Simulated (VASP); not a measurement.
# Ge (P6_3/mmc) in VASP: vibrations by perturbation theory with PBEsol

Aim: the vibrations by perturbation theory of Ge with PBEsol.

All numbers are computed with VASP 6.6.1; they aren't measurements. Logs are shortened: lines on timing, memory, paths and dates and some standing lists are left out, and cuts for length are marked.

## 1. The cell of the first run

The structure is hexagonal, space group P6_3/mmc (No. 194). Conventional cell: a = 3.997 Å, b = 3.997 Å, c = 6.596 Å, α = 90.00°, β = 90.00°, γ = 120.00°. Within 3.2 Å of Ge (site symmetry 3m) lie 4 Ge at 2.45 to 2.47 Å.

This isn't the form of Ge at room conditions, which is diamond.

## 2. Vibrations by perturbation theory, PBEsol

File INCAR:

```
PREC     = Accurate       # precision mode
ENCUT    = 520            # plane-wave cutoff, eV
EDIFF    = 1E-8           # SCF threshold, eV
ISMEAR   = 0              # smearing method
SIGMA    = 0.15           # smearing width, eV
LREAL    = F              # projectors in reciprocal space
LASPH    = T              # aspherical terms in the spheres
NELM     = 100            # most SCF steps
ALGO     = Normal         # electronic algorithm
ISIF     = 2              # what is computed and relaxed
LWAVE    = F              # write WAVECAR
LCHARG   = F              # write CHGCAR
GGA      = PS             # functional
IBRION   = 8              # ionic algorithm
NSW      = 1              # ionic steps
KPAR     = 2
```

File KPOINTS:

```
Automatic mesh
0
Gamma
  12 12 8
```

File POSCAR:

```
Ge
1.0
    3.9969678642      0.0000000000      0.0000000000
   -1.9984839321      3.4614757085      0.0000000000
    0.0000000000      0.0000000000      6.5963651330
Ge
4
Direct
    0.6666666667      0.3333333333      0.0629118565
    0.3333333333      0.6666666667      0.5629118565
    0.6666666667      0.3333333333      0.4370881435
    0.3333333333      0.6666666667      0.9370881435
```

Potentials or basis: VASP PAW PBE potentials, release 64 (Ge_d).

Command:

```bash
cat potpaw_PBE.64/Ge_d/POTCAR > POTCAR
mpirun -np 2 vasp_std > vasp.out
```

OUTCAR:

```text
PREC = Accurate
   ENCUT = 520
   EDIFF = 1E-8
   ISMEAR = 0
   LREAL = F
   LASPH = T
   NELM = 100
   ISIF = 2
   GGA = PS
   IBRION = 8
   NSW = 1

 ion  position               nearest neighbor table
   1  0.667  0.333  0.063-   4 2.45   4 2.45   4 2.45   3 2.47
   2  0.333  0.667  0.563-   3 2.45   3 2.45   3 2.45   4 2.47
   3  0.667  0.333  0.437-   2 2.45   2 2.45   2 2.45   1 2.47
   4  0.333  0.667  0.937-   1 2.45   1 2.45   1 2.45   2 2.47

  LATTYP: Found a hexagonal cell.
 ALAT       =     3.9969678642
 C/A-ratio  =     1.6503422987

  Lattice vectors:

 A1 = (   3.9969678642,   0.0000000000,   0.0000000000)
 A2 = (  -1.9984839321,   3.4614757085,   0.0000000000)
 A3 = (   0.0000000000,   0.0000000000,   6.5963651330)

Analysis of symmetry for initial positions (statically):
=====================================================================
 Subroutine PRICEL returns:
 Original cell was already a primitive cell.

 Routine SETGRP: Setting up the symmetry group for a
 hexagonal supercell.

 Subroutine GETGRP returns: Found 24 space group operations
 (whereof 12 operations were pure point group operations)
 out of a pool of 24 trial point group operations.

The static configuration has the point symmetry D_3d.
 The point group associated with its full space group is D_6h.

Analysis of symmetry for dynamics (positions and initial velocities):
=====================================================================
 Subroutine PRICEL returns:
 Original cell was already a primitive cell.

 Routine SETGRP: Setting up the symmetry group for a
 hexagonal supercell.

 Subroutine GETGRP returns: Found 24 space group operations
 (whereof 12 operations were pure point group operations)
 out of a pool of 24 trial point group operations.

The dynamic configuration has the point symmetry D_3d.
 The point group associated with its full space group is D_6h.

 Subroutine INISYM returns: Found 24 space group operations
 (whereof 12 operations are pure point group operations),
 and found     1 'primitive' translations

----------------------------------------------------------------------------------------

                                     Primitive cell

  volume of cell :      91.2634

  direct lattice vectors                    reciprocal lattice vectors
     3.996967864  0.000000000  0.000000000     0.250189652  0.144447063  0.000000000
    -1.998483932  3.461475709  0.000000000     0.000000000  0.288894126  0.000000000
     0.000000000  0.000000000  6.596365133     0.000000000  0.000000000  0.151598643

  length of vectors
     3.996967864  3.996967864  6.596365133     0.288894126  0.288894126  0.151598643

  position of ions in fractional coordinates (direct lattice)
     0.666666667  0.333333333  0.062911857
     0.333333333  0.666666667  0.562911857
     0.666666667  0.333333333  0.437088143
     0.333333333  0.666666667  0.937088143

  ion indices of the primitive-cell ions
   primitive index   ion index
                 1           1
[... 999 lines left out ...]
------------------------ aborting loop because EDIFF is reached ----------------------------------------

  FORCE on cell =-STRESS in cart. coord.  units (eV):
  Direction    XX          YY          ZZ          XY          YZ          ZX
  --------------------------------------------------------------------------------------
  -------------------------------------------------------------------------------------
  Total       -0.0449482     -0.0449482     -0.0560380      0.0000000      0.0000000      0.0000000
  in kB       -0.7890889     -0.7890889     -0.9837764      0.0000000      0.0000000      0.0000000
  external PRESSURE =      -0.8539847 kB  Pullay stress =       0.0000000 kB

 VOLUME and BASIS-vectors are now :
 -----------------------------------------------------------------------------
  energy-cutoff  :      520.00
  volume of cell :       91.26
      direct lattice vectors                 reciprocal lattice vectors
     3.996967864  0.000000000  0.000000000     0.250189652  0.144447063  0.000000000
    -1.998483932  3.461475709  0.000000000     0.000000000  0.288894126  0.000000000
     0.000000000  0.000000000  6.596365133     0.000000000  0.000000000  0.151598643

 POSITION                                       TOTAL-FORCE (eV/Angst)
 -----------------------------------------------------------------------------------
      1.99848      1.15383      0.41499        -0.000000      0.000000     -0.004587
     -0.00000      2.30765      3.71317        -0.000000     -0.000000     -0.004587
      1.99848      1.15383      2.88319        -0.000000      0.000000      0.004587
     -0.00000      2.30765      6.18138         0.000000     -0.000000      0.004587
 -----------------------------------------------------------------------------------
    total drift:                               -0.000000      0.000000     -0.000000

  FREE ENERGIE OF THE ION-ELECTRON SYSTEM (eV)
  ---------------------------------------------------
  free  energy   TOTEN  =       -19.6852467506 eV

  energy  without entropy=      -19.6836975991  energy(sigma->0) =      -19.68447217

[... ionic steps 2 to 3 ...]

--------------------------------------- Ionic step        4  -------------------------------------------

------------------------ aborting loop because EDIFF is reached ----------------------------------------

[... ionic steps 5 to 5 ...]

--------------------------------------- Ionic step        6  -------------------------------------------

 Free energy of the ion-electron system (eV)
  ---------------------------------------------------
  ---------------------------------------------------
  free energy    TOTEN  =        -0.20376527 eV

  energy without entropy =       -0.20376195

------------------------ aborting loop because EDIFF is reached ----------------------------------------

 INTERNAL STRAIN TENSOR  FOR ION    1  DIRECTION 3   (eV/Angst):
 -----------------------------------------------------------------------------
    -4.94975  0.00000  0.00000
     0.00000 -4.94975 -0.00000
     0.00000  0.00000  9.09568

 INTERNAL STRAIN TENSOR FOR ION    4 for displacements in x,y,z  (eV/Angst):
          X           Y           Z          XY          YZ          ZX
  --------------------------------------------------------------------------------
  x     0.00000     0.00000     0.00000    -7.00118     0.00000     5.57766
  y    -7.00118     7.00118    -0.00000     0.00000     4.95868     0.00000
  z     4.94975     4.94975    -9.09568     0.00000     0.00000    -0.00000

 SECOND DERIVATIVES (NOT SYMMETRIZED)
 ------------------------------------
               1X          1Y          1Z          2X          2Y          2Z          3X          3Y          3Z          4X          4Y          4Z
  1X   -10.696894    0.000000    0.000000   -0.362257    0.000000    0.000000    0.767312    0.000000    0.000000   10.291839    0.000000   -0.000000
  1Y     0.000000  -10.696894    0.000000    0.000000   -0.362257    0.000000    0.000000    0.767312   -0.000000    0.000000   10.291839    0.000000
  1Z     0.000000    0.000000  -12.330539    0.000000   -0.000000    1.335971    0.000000    0.000000    6.190960    0.000000    0.000000    4.803608
  2X    -0.362257    0.000000    0.000000  -10.696894    0.000000    0.000000   10.291839    0.000000    0.000000    0.767312    0.000000    0.000000
  2Y     0.000000   -0.362257    0.000000    0.000000  -10.696894   -0.000000    0.000000   10.291839    0.000000    0.000000    0.767312    0.000000
  2Z    -0.000000    0.000000    1.335971    0.000000    0.000000  -12.330539    0.000000    0.000000    4.803608    0.000000    0.000000    6.190960
  3X     0.767312    0.000000    0.000000   10.291839    0.000000    0.000000  -10.696894    0.000000    0.000000   -0.362257    0.000000    0.000000
  3Y     0.000000    0.767312    0.000000    0.000000   10.291839    0.000000    0.000000  -10.696894   -0.000000    0.000000   -0.362257    0.000000
  3Z     0.000000    0.000000    6.190960    0.000000    0.000000    4.803608    0.000000    0.000000  -12.330539   -0.000000    0.000000    1.335971
  4X    10.291839    0.000000   -0.000000    0.767312    0.000000    0.000000   -0.362257    0.000000    0.000000  -10.696894    0.000000    0.000000
  4Y     0.000000   10.291839    0.000000    0.000000    0.767312   -0.000000    0.000000   -0.362257    0.000000    0.000000  -10.696894    0.000000
  4Z     0.000000    0.000000    4.803608    0.000000    0.000000    6.190960    0.000000   -0.000000    1.335971    0.000000    0.000000  -12.330539

 Eigenvectors and eigenvalues of the dynamical matrix
 ----------------------------------------------------

   1 f  =    8.628363 THz    54.213603 2PiTHz  287.811205 cm-1    35.684025 meV
             X         Y         Z           dx          dy          dz
      1.998484  1.153825  0.414990     0.500000    0.000043    0.000000
     -0.000000  2.307650  3.713172     0.500000    0.000043    0.000000
      1.998484  1.153825  2.883193    -0.500000   -0.000043   -0.000000
     -0.000000  2.307650  6.181376    -0.500000   -0.000043   -0.000000
[... 57 lines left out ...]
  10 f  =    0.000000 THz     0.000001 2PiTHz    0.000003 cm-1     0.000000 meV
             X         Y         Z           dx          dy          dz
      1.998484  1.153825  0.414990     0.499561    0.020300    0.005129
     -0.000000  2.307650  3.713172     0.499561    0.020300    0.005129
      1.998484  1.153825  2.883193     0.499561    0.020300    0.005129
     -0.000000  2.307650  6.181376     0.499561    0.020300    0.005129

  11 f/i=    0.000000 THz     0.000001 2PiTHz    0.000003 cm-1     0.000000 meV
             X         Y         Z           dx          dy          dz
      1.998484  1.153825  0.414990     0.006547   -0.035108   -0.498723
     -0.000000  2.307650  3.713172     0.006547   -0.035108   -0.498723
      1.998484  1.153825  2.883193     0.006547   -0.035108   -0.498723
     -0.000000  2.307650  6.181376     0.006547   -0.035108   -0.498723

  12 f/i=    0.000000 THz     0.000001 2PiTHz    0.000006 cm-1     0.000001 meV
             X         Y         Z           dx          dy          dz
      1.998484  1.153825  0.414990     0.019888   -0.498353    0.035343
     -0.000000  2.307650  3.713172     0.019888   -0.498353    0.035343
      1.998484  1.153825  2.883193     0.019888   -0.498353    0.035343
     -0.000000  2.307650  6.181376     0.019888   -0.498353    0.035343

--------------------------------------------------------------------------------------------------------

 ELASTIC MODULI CONTR FROM IONIC RELAXATION (kBar)
 Direction    XX          YY          ZZ          XY          YZ          ZX
 --------------------------------------------------------------------------------
 XX        -251.5632     95.0817    143.7754      0.0000     -0.0000      0.0000
 YY          95.0817   -251.5632    143.7754     -0.0000     -0.0000     -0.0000
 ZZ         143.7754    143.7754   -264.2021     -0.0000      0.0000      0.0000
 XY           0.0000     -0.0000     -0.0000   -173.3225     -0.0000     -0.0000
 YZ          -0.0000     -0.0000      0.0000     -0.0000    -78.0646      0.0000
 ZX           0.0000     -0.0000      0.0000      0.0000      0.0000    -98.7701
 --------------------------------------------------------------------------------
```

Wall time 16 min (2 MPI ranks of Intel Xeon 6975P-C (Granite Rapids), shared host); peak memory 2.7 GiB.

Results:

| Item | Value |
| --- | --- |
| Highest phonon frequency at Γ | 288 cm⁻¹ |

Phonon frequencies in cm⁻¹ (negative: imaginary):
```csv
q point,frequencies
"(0.000, 0.000, 0.000)",0 0 0 55 55 214 237 273 273 287 288 288
```

Caveat: the PAW data sets were made with another functional, which shifts forces and pressure a little.
